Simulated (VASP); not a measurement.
Set up this calculation in VASP 6.6.1, as the native input.

```yaml
Task: single point
Functional: PBE
Potentials_or_basis: VASP PAW PBE potentials, release 64 (K_sv, C)
Cutoff: 520 eV
k_mesh: 4 × 4 × 2
Occupations: gaussian, width 0.1 eV
Spin: no spin polarisation
Dipole_correction: no
Further_INCAR_settings: ALGO = Normal; EDIFF = 1e-06; NBANDS = 36
```

The structure of KC lies in POSCAR:

```
KC
1.0
    2.6005212452     -0.0001799565     -4.0453338235
   -4.4080979580      3.0458473015      0.0097226164
    6.1664437498      6.0192493045      3.9959323968
K C
4 4
Direct
    0.8748933683      0.7485164445      0.1252468792
    0.3748917497      0.7484718393      0.6252502783
    0.6251442622      0.2515591726      0.3747627180
    0.1250985371      0.2515123722      0.8747680444
    0.5530433950      0.1061422402      0.0514057992
    0.0530668067      0.1060906105      0.5514176507
    0.9469302462      0.8938583252      0.4485644047
    0.4469316350      0.8938489954      0.9485842256
```

The input as run:

INCAR

```
SYSTEM = KC
PREC = Accurate
ENCUT = 520
EDIFF = 1E-6
ISMEAR = 0
SIGMA = 0.1
LREAL = .False.
LASPH = .True.
NELM = 80
ALGO = Normal
ISIF = 2
LWAVE = .False.
LCHARG = .True.
GGA = PE
LELF = .True.
LVHAR = .True.
NBANDS = 36
```

KPOINTS

```
regular mesh
0
Gamma
  4 4 2
  0 0 0
```

Potentials or basis: VASP PAW PBE potentials, release 64 (K_sv, C).

The run is started by

```sh
$ cat potpaw_PBE.64/K_sv/POTCAR potpaw_PBE.64/C/POTCAR > POTCAR
$ mpirun -np 1 vasp_std > vasp.out
```

Results of the run:

| Property | Result |
| --- | --- |
| Pressure | 0.1 GPa |
| Largest force | 0.114 eV/Å |
| Band gap on the k mesh | 3.29 eV |

Wall time 5.1 min on 1 thread of Oxide Virtual Turin-like Processor (shared host), peak memory 0.33 GiB.
